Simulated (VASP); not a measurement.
**TiCo: single point with PBE**

TiCo:

```
Ti Co
1.0
     2.98611    0.00000    0.00000
     0.00000    2.98611    0.00000
     0.00000    0.00000    2.98611
Ti Co
1 1
Direct
  0.00000 0.00000 0.00000
  0.50000 0.50000 0.50000
```

```
Program                : VASP 6.6.1
Task                   : single point
Functional             : PBE
Potentials or basis    : VASP PAW PBE potentials, release 64 (Ti_sv, Co)
Cutoff                 : 600 eV
k mesh                 : 6 × 6 × 6
Occupations            : gaussian, width 0.1 eV
Spin                   : collinear spin, ferrimagnetic start
Starting moments       : [-1.0, 3.0] μB
Dipole correction      : no
Further INCAR settings : ALGO = Normal; EDIFF = 1e-06; NBANDS = 22
```

The pressure is -2.4 GPa, the net moment is 0.37 μB per cell and the site moments are Ti -0.09; Co +0.51 μB. The valence electrons inside the program's atomic spheres are Ti 10.28; Co 8.30.

Levels at points of the mesh, in eV from the Fermi level:
Spin up:
```csv
k point,band 9,band 10,band 11,band 12,band 13,band 14
"(0.00, 0.00, 0.00)",-1.66,-1.66,0.61,0.61,2.67,2.67
"(0.50, 0.00, 0.00)",-1.76,-1.28,-0.73,-0.27,0.64,0.64
"(0.50, 0.50, 0.00)",-1.06,-0.48,0.65,0.65,1.15,2.48
"(0.50, 0.50, 0.50)",-2.08,-2.08,-1.03,-1.03,3.15,3.15
```
Spin down:
```csv
k point,band 8,band 9,band 10,band 11,band 12,band 13
"(0.00, 0.00, 0.00)",-1.37,-1.37,-1.37,0.86,0.86,2.67
"(0.50, 0.00, 0.00)",-1.43,-1.43,-0.93,-0.87,0.38,0.59
"(0.50, 0.50, 0.00)",-2.33,-0.26,0.09,0.59,0.59,1.19
"(0.50, 0.50, 0.50)",-2.13,-2.13,-2.13,-0.23,-0.23,3.03
```

It took 46 s on 1 thread of Intel Xeon 8481C, on a shared host, peak memory 0.16 GiB.
